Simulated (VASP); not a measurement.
Input of a VASP 6.6.1 run:

File INCAR:

```
ALGO = Normal
EDIFF = 1E-6
ENCUT = 500
GGA = PS
GGA_COMPAT = False
ISIF = 2
ISMEAR = 0
LASPH = True
LCHARG = False
LREAL = False
LWAVE = False
NBANDS = 26
NELM = 120
PREC = Accurate
SIGMA = 0.1
```

File KPOINTS:

```
k-points
0
Gamma
  10 8 10
```

File POSCAR:

```
InSb
1.0
    4.5812738695      0.0000000000      0.0000000000
    0.0000000000      6.4788996392      0.0000000000
    0.0000000000      0.0000000000      4.6437956174
In Sb
2 2
Direct
    0.0000000000      0.0000000000      0.0000000000
    0.5000000000      0.5000000000      0.5000000000
    0.0000000000      0.2500000000      0.5000000000
    0.5000000000      0.7500000000      0.0000000000
```

Potentials or basis: VASP PAW PBE potentials, release 64 (In_d, Sb).

Launch:

```sh
$ cat potpaw_PBE.64/In_d/POTCAR potpaw_PBE.64/Sb/POTCAR > POTCAR
$ mpirun -np 1 vasp_std > vasp.out
```

**Question.** Estimate the band gap on the k mesh.

**Answer.** 0.02 eV.

**Question.** Predict the pressure.

**Answer.** 0.2 GPa.

Stress tensor (GPa, compression positive):
```
 0.82  0.00  0.00
 0.00  0.36  0.00
 0.00  0.00 -0.44
```

Caveat: the smearing spreads over this small gap; semilocal functionals underestimate gaps, and a narrow one can read as zero; the PAW data sets were made with another functional, which shifts forces and pressure a little; spin-orbit coupling is left out, which moves the levels of the heavy elements. A k mesh can miss the band edges.

The PBEsol single point behind this (4 atoms in its input) took 14 min of wall time on one MPI rank of virtual AMD Turin. The host was shared with other jobs, which can slow a run.
